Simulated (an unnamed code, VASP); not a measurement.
**TaN: VASP beside the unnamed code**

```xyz
10
Lattice="3.1254 0.0000 0.0000 0.0000 3.1254 0.0000 0.0000 0.0000 24.6800" Properties=species:S:1:pos:R:3 pbc="T T T"
Ta    0.0000    0.0000    8.1126
Ta    1.5627    1.5627   10.0981
Ta    0.0000    0.0000   12.3400
Ta    1.5627    1.5627   14.5819
Ta    0.0000    0.0000   16.5674
N     1.5627    1.5627    7.7493
N     0.0000    0.0000   10.1768
N     1.5627    1.5627   12.3400
N     0.0000    0.0000   14.5032
N     1.5627    1.5627   16.9307
```

Alike in both runs: functional PBE; k mesh 12 × 12 × 1; occupations gaussian, width 0.05 eV; no spin polarisation.

The unnamed code relaxed the structure, and its values are those at the end. VASP's run is a single point on that final structure, the one shown.

|  | VASP | unnamed code |
| --- | --- | --- |
| version | VASP 6.6.1 | unnamed code |
| potentials or method | VASP PAW PBE potentials, release 64 (Ta_pv, N) | scalar-relativistic, plane waves, PAW |
| plane-wave cutoff (eV) | 520 | 420 |
| valence electrons in the cell | 80 | 90 |

```tsv
	VASP	unnamed code	unnamed code less VASP
gap on the k mesh at the Fermi level (eV)	none	none	-
rms of the force components (eV/Å)	0.013	0.001	-0.0116
```

A gap of «none» marks a metal or a gap that the smearing closes. With one functional, cell and mesh, what is left measures potentials, basis and numerics. VASP's potentials hold 80 valence electrons a cell and the unnamed code's 90, so a difference there can come from the potentials and not from the codes. The unnamed code's warnings: xc potential rough in thin density.

Neither program's run includes spin-orbit coupling.

Run times:

|  | VASP | unnamed code |
| --- | --- | --- |
| wall time | not given | 24 s |
| run on | 1 core | 8 threads |
| processor | AMD EPYC 7R43 (Zen 3) | Intel Xeon Platinum 8488C (Sapphire Rapids) |
| launch command | `mpirun -np 1 vasp_std > vasp.out` | `dft run input.yaml --threads 8 --pin off --max-ram 23552MiB --backend cpu --events-out ev --progress --plain --runs-dir out` |

Each time is that of a single run on a host shared with other jobs, which can slow it. The unnamed code's time covers its whole relaxation, of 6 steps. The unnamed code was a development build.
